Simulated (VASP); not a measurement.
Write the native input for VASP 6.6.1 that does the following.

- Task: single point
- Functional: PBE
- Potentials or basis: VASP PAW PBE potentials, release 64 (Ti_sv, O)
- Cutoff: 520 eV
- k mesh: 2 × 2 × 2
- Occupations: methfessel-paxton, width 0.1 eV
- Spin: no spin polarisation
- Dipole correction: no
- Further INCAR settings: LREAL = Auto; ALGO = Normal; EDIFF = 1e-06; NBANDS = 243

The structure of Ti36O (a cell with a defect) lies in POSCAR:

```
Ti36O
1.0
    8.8180724700      0.0000000900      0.0000000000
   -4.4090363100      7.6366747300      0.0000000000
    0.0000000000      0.0000000000      9.2970418700
Ti O
36 1
Direct
    0.1302662505      0.2320280817      0.1223340731
    0.2393121068      0.0820570472      0.3779121412
    0.1009980774      0.2173541560      0.6293393191
    0.2215671623      0.1168426064      0.8703197332
    0.1011114173      0.5436734099      0.1160817618
    0.2393291749      0.4909574011      0.3779593605
    0.1128463007      0.5658887071      0.6296042421
    0.2215474390      0.4385006693      0.8702626183
    0.1010602527      0.8911318383      0.1160637991
    0.2019460451      0.7678410027      0.3632569421
    0.1128938220      0.8807699984      0.6296293038
    0.2314750567      0.7826022700      0.8793478737
    0.4423278590      0.2093251339      0.1207130199
    0.5727360496      0.1238524596      0.3795691199
    0.4634280057      0.2313382487      0.6344647128
    0.5555499927      0.1029231934      0.8742410880
    0.4422794148      0.5667183837      0.1206935513
    0.5457380019      0.4397650901      0.3716369194
    0.4635463445      0.5660527797      0.6344985946
    0.5628687708      0.4483055872      0.8824288537
    0.4501999539      0.8920082628      0.1357754453
    0.5727337316      0.7826534663      0.3795244820
    0.4353250984      0.8845407458      0.6155976363
    0.5555900612      0.7864572163      0.8742940081
    0.7755383579      0.2246507794      0.1231522904
    0.8970934661      0.1154322988      0.3688186036
    0.7839971596      0.2176892415      0.6305532536
    0.9002585273      0.1170028776      0.8854220638
    0.7822013545      0.5579970446      0.1306760814
    0.8939803808      0.4423866459      0.3762715118
    0.7737820765      0.5537303970      0.6185921372
    0.8834135304      0.4463645554      0.8710676055
    0.7755849088      0.8846443209      0.1231716514
    0.8939891300      0.7853348652      0.3763232487
    0.7839367940      0.9000972508      0.6305345380
    0.8833726853      0.7708095642      0.8710285608
    0.2216700588      0.2776721616      0.4412807920
```

The input as run:

INCAR

```
SYSTEM = Ti36O
PREC = Accurate ; ENCUT = 520
EDIFF = 1E-6 ; ISMEAR = 1
SIGMA = 0.1 ; LREAL = Auto
LASPH = .TRUE. ; NELM = 100
ALGO = Normal ; ISIF = 2
LWAVE = .FALSE. ; LCHARG = .TRUE.
GGA = PE ; LELF = .TRUE.
LVHAR = .TRUE. ; NBANDS = 243
LUSENCCL = .FALSE.
```

KPOINTS

```
Automatic mesh
0
G
  2 2 2
  0 0 0
```

Potentials or basis: VASP PAW PBE potentials, release 64 (Ti_sv, O).

Run with:

```sh
$ cat potpaw_PBE.64/Ti_sv/POTCAR potpaw_PBE.64/O/POTCAR > POTCAR
$ mpirun -np 1 vasp_std > vasp.out
```

It gave:

```
Pressure               : 1.3 GPa
Largest force          : 0.067 eV/Å
Band gap on the k mesh : zero (bands 219 and 220 overlap by 0.06 eV)
```

Caveat: the k points lie up to 0.41 Å⁻¹ apart.

It took 8.1 min on 1 × NVIDIA H100 80GB with 1 thread of Intel(R) Xeon(R) Platinum 8481C CPU @ 2.70GHz (Sapphire Rapids), with other jobs on the host, peak memory 2 GiB.
